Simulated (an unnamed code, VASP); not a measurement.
**One calculation of K2H, two programs**

Contents of INCAR:

```
SYSTEM = K2H
ALGO = Normal
EDIFF = 1E-6
EDIFFG = -0.04
ENCUT = 600
GGA = PE
IBRION = 2
ISIF = 3
ISMEAR = 0
LASPH = .True.
LCHARG = .False.
LREAL = .False.
LWAVE = .False.
NELM = 80
NSW = 90
PREC = Accurate
SIGMA = 0.1
```

The input KPOINTS:

```
k-points
0
Gamma
  4 4 4
  0 0 0
```

Contents of POSCAR:

```
K2H
1.0
    0.0000000000      4.2802187600      4.2802187600
    4.2802187600      0.0000000000      4.2802187600
    4.2802187600      4.2802187600      0.0000000000
K H
4 2
Direct
    0.6250000000      0.6250000000      0.6250000000
    0.1250000000      0.6250000000      0.6250000000
    0.6250000000      0.6250000000      0.1250000000
    0.6250000000      0.1250000000      0.6250000000
    0.0000000000      0.0000000000      0.0000000000
    0.2500000000      0.2500000000      0.2500000000
```

Input for the unnamed code:

```yaml
crystal:
  lattice:
    - [0.0, 4.28021876, 4.28021876]
    - [4.28021876, 0.0, 4.28021876]
    - [4.28021876, 4.28021876, 0.0]
  atoms:
    - { symbol: K, position: [0.625, 0.625, 0.625] }
    - { symbol: K, position: [0.125, 0.625, 0.625] }
    - { symbol: K, position: [0.625, 0.625, 0.125] }
    - { symbol: K, position: [0.625, 0.125, 0.625] }
    - { symbol: H, position: [0.0, 0.0, 0.0] }
    - { symbol: H, position: [0.25, 0.25, 0.25] }
basis:
  ecutwfc: 420
kpoints:
  mp_grid: { grid: [4, 4, 4] }
hamiltonian:
  xc: pbe
scf:
  occupations: { method: gaussian, width: 0.1 }
  lower_state_search: "off"
output:
  forces: true
  stress: true
  eigenvalues: true
relax:
  adjacent_minimum: "off"
  f_tol: 0.04
  max_steps: 70
  cell: { stress_tol: 0.4 }
```

Change from the starting cell: species swapped into the Ti2Co type (Fd-3m, No. 227).

Alike in both runs: task relaxation of cell and atoms; functional PBE; k mesh 4 × 4 × 4; occupations gaussian, width 0.1 eV; no spin polarisation.

```csv
,VASP,unnamed code
version,VASP 6.6.1,unnamed code
potentials or method,"VASP PAW PBE potentials, release 64 (K_sv, H), cutoff 600 eV","scalar-relativistic, plane waves, PAW"
valence electrons in the cell,38,38
```

|  | VASP | unnamed code | unnamed code less VASP |
| --- | --- | --- | --- |
| gap on the k mesh at the Fermi level, each at its own relaxed structure (eV) | none | none | - |
| relaxed volume (Å³/atom) | 50.16 | 50.73 | +0.570 |
| relaxed cell length with the largest relative difference (Å) | 7.522 | 7.551 | +0.0284 |

A gap of «none» marks a metal or a gap that the smearing closes.

Noted on VASP's run: the volume moved by over 15 %.

Run times:

- unnamed code: 24 s of wall time on 1 thread of an Arm Neoverse V1, started by `dft run input.yaml --threads 1 --pin off --max-ram 2048MiB --backend cpu --events-out ev --progress --plain --runs-dir out`.

Each run was timed once on a host shared with other jobs, which can slow it. The unnamed code's time covers its whole relaxation, of 9 steps. The unnamed code was a development build. These times show the scale of the cost.
